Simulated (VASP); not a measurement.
A run of VASP 6.6.1 is set up as follows.

Contents of INCAR:

```
SYSTEM = TaO3
  ALGO = Normal
  DIPOL = 0.5 0.5 0.286
  EDIFF = 1E-6
  ENCUT = 520
  GGA = PE
  GGA_COMPAT = .FALSE.
  IDIPOL = 3
  ISIF = 2
  ISMEAR = 0
  ISPIN = 2
  IVDW = 12
  LASPH = .TRUE.
  LCHARG = .FALSE.
  LDIPOL = .TRUE.
  LMAXMIX = 4
  LORBIT = 11
  LREAL = .FALSE.
  LWAVE = .FALSE.
  MAGMOM = 0 0 0 2
  NBANDS = 26
  NELM = 200
  NELMDL = -8
  PREC = Accurate
  SIGMA = 0.1
```

File KPOINTS:

```
k-points
0
G
  9 9 1
  0 0 0
```

Contents of POSCAR:

```
TaO3
1.0
    3.0283507987      0.0000000000      0.0000000000
   -1.5141753994      2.6226287233      0.0000000000
    0.0000000000      0.0000000000     19.2525760668
Ta O
1 3
Direct
    0.0000000000      0.0000000000      0.2662650450
    0.3333333333      0.6666666667      0.3247656856
    0.6666666667      0.3333333333      0.2077644044
    0.5555555556      0.4444444444      0.3445033041
```

Potentials or basis: VASP PAW PBE potentials, release 64 (Ta_pv, O).

Launch:

```console
$ cat potpaw_PBE.64/Ta_pv/POTCAR potpaw_PBE.64/O/POTCAR > POTCAR
$ mpirun -np 1 vasp_std > vasp.out
```

Estimate the dispersion energy per atom.

-0.141 eV.

Predict the largest force.

9.335 eV/Å.

Predict the net moment.

0.00 μB per cell.

Forces on the atoms (eV/Å):
```
Ta   0.462 -0.267 -2.491
O   -7.981  4.608 -1.489
O    1.213 -0.700  0.509
O    6.306 -3.641  3.471
```

Caveat: the standard files for N, O and F lose accuracy on very short bonds.

Run time: the PBE+D3(BJ) single point behind this (4 atoms in its input) took 11 min on one MPI rank of virtual AMD Turin. The host was shared with other jobs, which can slow a run.
